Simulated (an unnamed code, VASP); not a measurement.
**One calculation of La, two programs**

INCAR

```
SYSTEM = La
PREC = Accurate
ENCUT = 500
EDIFF = 1E-6
ISMEAR = 0
SIGMA = 0.05
LREAL = .False.
LASPH = .True.
NELM = 200
ALGO = Normal
ISIF = 2
LWAVE = .False.
LCHARG = .True.
GGA = PE
LELF = .True.
LVHAR = .True.
NBANDS = 12
GGA_COMPAT = .False.
LMAXMIX = 6
```

The input KPOINTS:

```
regular mesh
0
Gamma
  12 12 12
  0 0 0
```

POSCAR

```
La
1.0
    0.0000000000      2.6489949933      2.6489949933
    2.6489949933      0.0000000000      2.6489949933
    2.6489949933      2.6489949933      0.0000000000
La
1
Direct
    0.0000000000      0.0000000000      0.0000000000
```

Input for the unnamed code:

```yaml
crystal:
  lattice:
    - [0.0, 2.6489949933, 2.6489949933]
    - [2.6489949933, 0.0, 2.6489949933]
    - [2.6489949933, 2.6489949933, 0.0]
  atoms:
    - { symbol: La, position: [0.0, 0.0, 0.0] }
basis:
  ecutwfc: 420
  ecutrho_ratio: 4
kpoints:
  mp_grid: { grid: [12, 12, 12] }
hamiltonian:
  xc: pbe
scf:
  occupations: { method: gaussian, width: 0.05 }
output:
  forces: true
  stress: true
  eigenvalues: true
```

Alike in both runs: task single point; functional PBE; k mesh 12 × 12 × 12; occupations gaussian, width 0.05 eV; no spin polarisation.

|  | VASP | unnamed code |
| --- | --- | --- |
| version | VASP 6.6.1 | unnamed code |
| potentials or method | VASP PAW PBE potentials, release 64 (La) | scalar-relativistic, plane waves, PAW |
| plane-wave cutoff (eV) | 500 | 420 |
| valence electrons in the cell | 11 | 11 |

VASP gave:

```
gap on the k mesh at the Fermi level (eV) : none
pressure (GPa)                            : -0.3
```

**Question.** Estimate the unnamed code's values.

**Answer.** gap on the k mesh at the Fermi level (eV): none; pressure (GPa): -0.4.

A gap of «none» marks a metal or a gap that the smearing closes.

Neither program's run includes spin-orbit coupling.

How long it took:

|  | unnamed code | VASP |
| --- | --- | --- |
| wall time | 0.77 s | not given |
| run on | 8 threads | 1 core |
| processor | Arm Neoverse N1 | Intel Xeon 8259CL |
| launch command | `dft run input.yaml --threads 8 --pin off --max-ram 16384MiB --backend cpu --events-out ev --progress --plain --runs-dir out` | `mpirun -np 1 vasp_std > vasp.out` |

Each run was timed once on a shared host, so it is rough. A run may also have computed things that aren't shown. The unnamed code was a development build. These times show the scale of the cost.
